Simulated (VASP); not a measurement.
Write the native input for VASP 6.6.1 that does the following.

- Task: single point
- Functional: PBEsol
- Potentials or basis: VASP PAW PBE potentials, release 64 (Au)
- Cutoff: 520 eV
- k mesh: 18 × 18 × 10
- Occupations: gaussian, width 0.15 eV
- Spin: no spin polarisation
- Dipole correction: no
- Further INCAR settings: ALGO = Normal; EDIFF = 1e-06; NBANDS = 18

The structure of Au lies in POSCAR:

```
Au
1.0
    2.7549984899      0.0000000000      0.0000000000
   -1.3774992450      2.3858986797      0.0000000000
    0.0000000000      0.0000000000      4.7580000000
Au
2
Direct
    0.3333333333      0.6666666667      0.7500000000
    0.6666666667      0.3333333333      0.2500000000
```

This isn't the form of Au at room conditions, which is fcc.

This cell differs from its parent crystal: strain -0.050 along x and y, -0.025 along z.

The input as run:

INCAR

```
SYSTEM = Au
ALGO = Normal
EDIFF = 1E-6
ENCUT = 520
GGA = PS
ISIF = 2
ISMEAR = 0
LASPH = .TRUE.
LCHARG = .TRUE.
LELF = .TRUE.
LREAL = .FALSE.
LVHAR = .TRUE.
LWAVE = .FALSE.
NBANDS = 18
NELM = 80
PREC = Accurate
SIGMA = 0.15
```

KPOINTS

```
k-points
0
G
  18 18 10
  0 0 0
```

Potentials or basis: VASP PAW PBE potentials, release 64 (Au).

The run is started by

```bash
$ cat potpaw_PBE.64/Au/POTCAR > POTCAR
$ mpirun -np 1 vasp_std > vasp.out
```

Results of the run:

```json
{
 "Pressure": "18.9 GPa",
 "Band gap on the k mesh": "zero (bands 11 and 12 overlap by 7.61 eV)"
}
```

Caveat: the cell differs from its parent crystal (strain -0.050 along x and y, -0.025 along z); the stress differs along the axes, from 15 to 21 GPa; the PAW data sets were made with another functional, which shifts forces and pressure a little; spin-orbit coupling is left out, which moves the levels of the heavy elements.

It took 69 s on 1 thread of AMD EPYC 7R13 Processor (Zen 3), on a shared host, peak memory 0.19 GiB.
